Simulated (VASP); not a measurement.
# TaN (P-6m2) in VASP: further runs

TaN is run at these levels: PBEsol; tasks: single point.

Program: VASP 6.6.1. These are calculated values, not measurements. Logs are shortened: lines on timing, memory, paths and dates and some standing lists are left out, and cuts for length are marked.

## (1) The cell of the first run

The structure is hexagonal, space group P-6m2 (No. 187). Conventional cell: a = 3.012 Å, b = 3.012 Å, c = 2.842 Å, α = 90.00°, β = 90.00°, γ = 120.00°. Within 3.1 Å of Ta (site symmetry -6m2) lie 6 N at 2.25 Å and 8 Ta at 2.84 to 3.01 Å. Within 3.1 Å of N (site symmetry -6m2) lie 6 Ta at 2.25 Å and 8 N at 2.84 to 3.01 Å.

## (2) Single point, PBEsol (biaxial strain in the a-b plane: +3.0 %, then relaxed in part)

File INCAR:

```
SYSTEM = TaN
ALGO = Normal ; EDIFF = 1E-7
ENCUT = 520 ; GGA = PS
ISIF = 2 ; ISMEAR = 0
LASPH = .TRUE. ; LCHARG = .FALSE.
LREAL = .FALSE. ; LWAVE = .FALSE.
NBANDS = 15 ; NELM = 60
PREC = Accurate ; SIGMA = 0.1
```

File KPOINTS:

```
k-points
0
G
  24 24 18
  0 0 0
```

File POSCAR:

```
TaN
1.0
    3.0117087161      0.0000000000      0.0000000000
   -1.5058543580      2.6082162569      0.0000000000
    0.0000000000      0.0000000000      2.8415688041
Ta N
1 1
Direct
    0.3333333333      0.6666666667      0.5000000000
    0.0000000000      0.0000000000      0.0000000000
```

Potentials or basis: VASP PAW PBE potentials, release 64 (Ta_pv, N).

Run with:

```bash
> cat potpaw_PBE.64/Ta_pv/POTCAR potpaw_PBE.64/N/POTCAR > POTCAR
> mpirun -np 1 vasp_std > vasp.out
```

OUTCAR:

```text
SYSTEM = TaN
   EDIFF = 1E-7
   ENCUT = 520
   GGA = PS
   ISIF = 2
   ISMEAR = 0
   LASPH = .TRUE.
   LREAL = .FALSE.
   NELM = 60
   PREC = Accurate

 ion  position               nearest neighbor table
   1  0.333  0.667  0.500-   2 2.25   2 2.25   2 2.25   2 2.25   2 2.25   2 2.25
   2  0.000  0.000  0.000-   1 2.25   1 2.25   1 2.25   1 2.25   1 2.25   1 2.25

  LATTYP: Found a hexagonal cell.
 ALAT       =     3.0117087161
 C/A-ratio  =     0.9435071821

  Lattice vectors:

 A1 = (   3.0117087161,   0.0000000000,   0.0000000000)
 A2 = (  -1.5058543580,   2.6082162569,   0.0000000000)
 A3 = (   0.0000000000,   0.0000000000,   2.8415688041)

Analysis of symmetry for initial positions (statically):
=====================================================================
 Subroutine PRICEL returns:
 Original cell was already a primitive cell.

 Routine SETGRP: Setting up the symmetry group for a
 hexagonal supercell.

 Subroutine GETGRP returns: Found 12 space group operations
 (whereof 12 operations were pure point group operations)
 out of a pool of 24 trial point group operations.

The static configuration has the point symmetry D_3h.

Analysis of symmetry for dynamics (positions and initial velocities):
=====================================================================
 Subroutine PRICEL returns:
 Original cell was already a primitive cell.

 Routine SETGRP: Setting up the symmetry group for a
 hexagonal supercell.

 Subroutine GETGRP returns: Found 12 space group operations
 (whereof 12 operations were pure point group operations)
 out of a pool of 24 trial point group operations.

The dynamic configuration has the point symmetry D_3h.

 Subroutine INISYM returns: Found 12 space group operations
 (whereof 12 operations are pure point group operations),
 and found     1 'primitive' translations

----------------------------------------------------------------------------------------

                                     Primitive cell

  volume of cell :      22.3211

  direct lattice vectors                    reciprocal lattice vectors
     3.011708716  0.000000000  0.000000000     0.332037423  0.191701895  0.000000000
    -1.505854358  2.608216257  0.000000000     0.000000000  0.383403791  0.000000000
     0.000000000  0.000000000  2.841568804     0.000000000  0.000000000  0.351918278

  length of vectors
     3.011708716  3.011708716  2.841568804     0.383403791  0.383403791  0.351918278

  position of ions in fractional coordinates (direct lattice)
     0.333333333  0.666666667  0.500000000
     0.000000000  0.000000000  0.000000000

  ion indices of the primitive-cell ions
   primitive index   ion index
                 1           1
                 2           2

----------------------------------------------------------------------------------------

 KPOINTS: k-points

Automatic generation of k-mesh.
 Grid dimensions read from file:
 generate k-points for:   24   24   18

 Generating k-lattice:

  Cartesian coordinates                     Fractional coordinates (reciprocal lattice)
     0.013834893  0.007987579  0.000000000     0.041666667 -0.000000000  0.000000000
     0.000000000  0.015975158  0.000000000     0.000000000  0.041666667  0.000000000
     0.000000000  0.000000000  0.019551015     0.000000000  0.000000000  0.055555556

  Length of vectors
     0.015975158  0.015975158  0.019551015

  Shift w.r.t. Gamma in fractional coordinates (k-lattice)
     0.000000000  0.000000000  0.000000000

 Subroutine IBZKPT returns following result:
 ===========================================

 Found    610 irreducible k-points:

 Following reciprocal coordinates:
            Coordinates               Weight
  0.000000  0.000000  0.000000      1.000000
  0.041667  0.000000  0.000000      6.000000
  0.083333  0.000000  0.000000      6.000000
  0.125000  0.000000  0.000000      6.000000
  0.166667  0.000000  0.000000      6.000000
  0.208333  0.000000  0.000000      6.000000
[... 16 lines left out ...]
  0.416667  0.041667  0.000000     12.000000
  0.458333  0.041667  0.000000     12.000000
 [... further k-points ...]
   k-points           NKPTS =    610   k-points in BZ     NKDIM =    610   number of bands    NBANDS=     15
   number of dos      NEDOS =    301   number of ions     NIONS =      2
   total plane-waves  NPLWV =  13824
   dimension x,y,z NGX =    24 NGY =   24 NGZ =   24
   dimension x,y,z NGXF=    48 NGYF=   48 NGZF=   48
   ions per type =               1   1
   NGX,Y,Z   is equivalent  to a cutoff of  13.25, 13.25, 14.04 a.u.
   NGXF,Y,Z  is equivalent  to a cutoff of  26.50, 26.50, 28.08 a.u.
 SYSTEM =  TaN
   PREC   = accura    normal or accurate (medium, high low for compatibility)
   ISTART =      0    job   : 0-new  1-cont  2-samecut
   ICHARG =      2    charge: 1-file 2-atom 10-const
   ISPIN  =      1    spin polarized calculation?
   LNONCOLLINEAR =      F non collinear calculations
   LSORBIT =      F    spin-orbit coupling
   LASPH  =      T    aspherical Exc in radial PAW
   ENCUT  =  520.0 eV  38.22 Ry    6.18 a.u.   5.60  5.60  5.28*2*pi/ulx,y,z
   NELM   =     60;   NELMIN=  2; NELMDL= -5     # of ELM steps
   EDIFF  = 0.1E-06   stopping-criterion for ELM
   LREAL  =      F    real-space projection
   EDIFFG = 0.1E-05   stopping-criterion for IOM
   NSW    =      0    number of steps for IOM
   IBRION =     -1    ionic relax: 0-MD 1-quasi-New 2-CG
   NFREE  =      0    steps in history (QN), initial steepest desc. (CG)
   ISIF   =      2    stress and relaxation
   ISYM   =      2    0-nonsym 1-usesym 2-fastsym
   POTIM  = 0.5000    time-step for ionic-motion
   TEBEG  =    0.0;   TEEND  =   0.0 temperature during run
   PSTRESS=    0.0 pullay stress
   NELECT =      16.0000    total number of electrons
   NUPDOWN=      -1.0000    fix difference up-down
   EMIN   =  10.00;   EMAX   =-10.00  energy-range for DOS
   EFERMI =   0.00;   METHOD = LEGACY
   ISMEAR =     0;   SIGMA  =   0.10  broadening in eV -4-tet -1-fermi 0-gaus
   EFERMI_NEDOS =   21; number of points for ismear=-14 and -15
   IALGO  =     38    algorithm
   IMIX   =      4    mixing-type and parameters
     AMIX     =   0.40;   BMIX     =  1.00
     AMIX_MAG =   1.60;   BMIX_MAG =  1.00
  volume/ion in A,a.u.               =      11.16        75.31
  Fermi-wavevector in a.u.,A,eV,Ry     =   1.465131  2.768697 29.206403  2.146610
  Thomas-Fermi vector in A             =   2.581025
   LORBIT       =      0    0 simple, 1 ext, 2 COOP (PROOUT), +10 PAW based schemes
   GGA     = PS    functional components
   LHFCALC =     F    Hartree Fock is set to
   AEXX    =    0.0000 exact exchange contribution
   IVDW    =     0    specifies the selected vdW correction
   LEPSILON=     F    determine dielectric tensor
   LRPA    =     F    only Hartree local field effects (RPA)
 non-spin polarized calculation
 Gauss-broadening in eV      SIGMA  =   0.10
  energy-cutoff  :      520.00
  volume of cell :       22.32
 maximum number of plane-waves:       617
 NGX is ok and might be reduce to    24

 number of electron      15.9999998 magnetization

 Free energy of the ion-electron system (eV)
  ---------------------------------------------------
  ext. energy  EPLUGINS =         0.00000000
  ---------------------------------------------------
  free energy    TOTEN  =       -23.71806940 eV

  energy without entropy =      -23.71765492  energy(sigma->0) =      -23.71786216

 E-fermi :   7.7440     XC(G=0): -13.3074

 val. band max:        7.7352689213   @ k =   0.0000   0.0000   0.3889
 cond. band min:       7.7441809160   @ k =   0.0417   0.0000   0.4444
 fundamental gap:      0.0089119946
 Fermi energy:         7.7440033390

 k-point     1 :       0.0000    0.0000    0.0000
  band No.  band energies     occupation
      1     -27.0364      2.00000
      2     -26.9336      2.00000
      3     -26.9336      2.00000
      4      -9.7751      2.00000
      5       3.0327      2.00000
      6       3.0327      2.00000
      7       3.7504      2.00000
      8       5.1269      2.00000
      9       9.4020      0.00000
     10      11.3854      0.00000
     11      11.3854      0.00000
     12      11.6171      0.00000
     13      11.6171      0.00000
     14      20.5896      0.00000
     15      21.0564      0.00000

 k-point     2 :       0.0417    0.0000    0.0000
  band No.  band energies     occupation
      1     -27.0346      2.00000
      2     -26.9489      2.00000
      3     -26.9369      2.00000
      4      -9.7416      2.00000
      5       2.9201      2.00000
      6       3.0590      2.00000
      7       3.7984      2.00000
      8       5.0781      2.00000
      9       9.5384      0.00000
     10      11.3086      0.00000
     11      11.3864      0.00000
     12      11.6011      0.00000
     13      11.6655      0.00000
     14      20.5738      0.00000
     15      21.0523      0.00000

 k-point     3 :       0.0833    0.0000    0.0000
  band No.  band energies     occupation
      1     -27.0293      2.00000
      2     -26.9934      2.00000
      3     -26.9465      2.00000
      4      -9.6429      2.00000
      5       2.6265      2.00000
      6       3.1358      2.00000
      7       3.9224      2.00000
      8       4.9397      2.00000
      9       9.9148      0.00000
     10      11.0973      0.00000
     11      11.3921      0.00000
     12      11.5545      0.00000
     13      11.8007      0.00000
     14      20.5319      0.00000
     15      21.0433      0.00000
[... 343 lines left out ...]
 k-point    23 :       0.4167    0.0417    0.0000
  band No.  band energies     occupation
      1     -27.7324      2.00000
      2     -27.1240      2.00000
      3     -26.9323      2.00000
      4      -7.7396      2.00000
      5      -0.3262      2.00000
      6       3.1248      2.00000
      7       4.0683      2.00000
      8       4.7846      2.00000
      9      10.6857      0.00000
     10      10.9044      0.00000
     11      12.3207      0.00000
     12      13.0784      0.00000
     13      14.8985      0.00000
     14      19.0409      0.00000
     15      21.0152      0.00000

 k-point    24 :       0.4583    0.0417    0.0000
  band No.  band energies     occupation
      1     -27.7582      2.00000
      2     -27.1305      2.00000
      3     -26.9287      2.00000
      4      -7.6613      2.00000
      5      -0.4033      2.00000
      6       3.0718      2.00000
      7       4.0465      2.00000
      8       4.7851      2.00000
      9      10.6560      0.00000
     10      11.1263      0.00000
     11      12.3455      0.00000
     12      13.0907      0.00000
     13      15.2401      0.00000
     14      18.4870      0.00000
     15      21.0128      0.00000

 [... further k-points ...]
[... 5 lines left out ...]
  --------------------------------------------------------------------------------------
  -------------------------------------------------------------------------------------
  Total       -2.9871055     -2.9871055      0.1072497     -0.0000000     -0.0000000      0.0000000
  in kB     -214.4106755   -214.4106755      7.6982460     -0.0000000     -0.0000000      0.0000000
  external PRESSURE =    -140.3743683 kB  Pullay stress =       0.0000000 kB

 VOLUME and BASIS-vectors are now :
 -----------------------------------------------------------------------------
  energy-cutoff  :      520.00
  volume of cell :       22.32
      direct lattice vectors                 reciprocal lattice vectors
     3.011708716  0.000000000  0.000000000     0.332037423  0.191701895  0.000000000
    -1.505854358  2.608216257  0.000000000     0.000000000  0.383403791  0.000000000
     0.000000000  0.000000000  2.841568804     0.000000000  0.000000000  0.351918278

 POSITION                                       TOTAL-FORCE (eV/Angst)
 -----------------------------------------------------------------------------------
     -0.00000      1.73881      1.42078        -0.000000      0.000000      0.000000
      0.00000      0.00000      0.00000         0.000000      0.000000      0.000000
 -----------------------------------------------------------------------------------
    total drift:                                0.000000     -0.000000     -0.000000

  FREE ENERGIE OF THE ION-ELECTRON SYSTEM (eV)
  ---------------------------------------------------
  free  energy   TOTEN  =       -23.7180693953 eV

  energy  without entropy=      -23.7176549215  energy(sigma->0) =      -23.71786216
```

It took 90 s on 1 thread of Intel Xeon Platinum 8259CL at 2.50GHz (Skylake/Cascade Lake), shared host; peak memory 0.31 GiB.

Results:

| Item | Value |
| --- | --- |
| Free energy | -23.7181 eV |
| Pressure | -14.0 GPa |
| Band gap on the k mesh | zero (bands 8 and 9 overlap by 0.45 eV) |

Levels at points of the mesh, in eV from the Fermi level:
```tsv
k point	band 5	band 6	band 7	band 8	band 9	band 10	band 11	band 12
(0.00, 0.00, 0.00)	-4.71	-4.71	-3.99	-2.62	1.66	3.64	3.64	3.87
(0.50, 0.00, 0.00)	-8.18	-4.68	-3.36	-3.30	3.02	3.48	4.78	5.22
(0.00, 0.00, 0.50)	-9.13	-3.93	-3.93	-0.06	-0.06	2.85	2.93	2.93
(0.50, 0.00, 0.50)	-7.18	-6.02	-5.76	-0.27	3.86	4.87	5.99	6.66
```

Caveat: the cell differs from its parent crystal (biaxial strain in the a-b plane: +3.0 %, then relaxed in part); the stress differs along the axes, from -21 to 1 GPa; the PAW data sets were made with another functional, which shifts forces and pressure a little; spin-orbit coupling is left out, which moves the levels of the heavy elements.

## (3) Single point, PBEsol (biaxial strain in the a-b plane: +4.5 %)

File INCAR:

```
PREC = Accurate
ENCUT = 520
EDIFF = 1E-6
ISMEAR = 0
SIGMA = 0.1
LREAL = F
LASPH = T
NELM = 100
ALGO = Normal
ISIF = 2
LWAVE = F
LCHARG = T
GGA = PS
LELF = T
LVHAR = T
NBANDS = 15
```

File KPOINTS:

```
Automatic mesh
0
Gamma
  24 24 18
```

File POSCAR:

```
TaN
1.0
    3.0555685518      0.0000000000      0.0000000000
   -1.5277842759      2.6461999888      0.0000000000
    0.0000000000      0.0000000000      2.7932179963
Ta N
1 1
Direct
    0.3333333333      0.6666666667      0.5000000000
    0.0000000000      0.0000000000      0.0000000000
```

Potentials or basis: VASP PAW PBE potentials, release 64 (Ta_pv, N).

Run with:

```bash
> cat potpaw_PBE.64/Ta_pv/POTCAR potpaw_PBE.64/N/POTCAR > POTCAR
> mpirun -np 1 vasp_std > vasp.out
```

Run time: 1.7 min. Hardware: 1 thread of Intel Xeon Platinum 8259CL at 2.50GHz (Skylake/Cascade Lake), shared host; peak memory 0.32 GiB.

It converged, with:

```yaml
Free_energy: -23.6009 eV
Pressure: -15.9 GPa
Band_gap_on_the_k_mesh: zero (bands 8 and 9 overlap by 0.43 eV)
```

Stress tensor (GPa, compression positive):
```
-29.37   0.00   0.00
  0.00 -29.37   0.00
  0.00   0.00  11.06
```

Levels at points of the mesh, in eV from the Fermi level:
| k point | band 4 | band 5 | band 6 | band 7 | band 8 | band 9 | band 10 | band 11 | band 12 | band 13 |
| --- | --- | --- | --- | --- | --- | --- | --- | --- | --- | --- |
| (0.00, 0.00, 0.00) | -17.47 | -4.89 | -4.89 | -3.93 | -2.38 | 1.37 | 3.74 | 3.74 | 3.91 | 3.91 |
| (0.50, 0.00, 0.00) | -15.46 | -8.16 | -4.33 | -3.44 | -3.36 | 3.11 | 3.14 | 4.48 | 5.31 | 7.39 |
| (0.00, 0.00, 0.50) | -14.80 | -9.03 | -4.11 | -4.11 | -0.02 | -0.02 | 2.68 | 2.68 | 3.18 | 7.47 |
| (0.50, 0.00, 0.50) | -15.50 | -7.14 | -5.93 | -5.88 | -0.19 | 3.69 | 4.61 | 5.98 | 6.43 | 9.98 |

Caveat: the cell differs from its parent crystal (biaxial strain in the a-b plane: +4.5 %); the stress differs along the axes, from -29 to 11 GPa; the PAW data sets were made with another functional, which shifts forces and pressure a little; spin-orbit coupling is left out, which moves the levels of the heavy elements.

(Part 1 of 2 ends here.)

The gap in the log of VASP goes by the Fermi energy; the results here count the filled bands.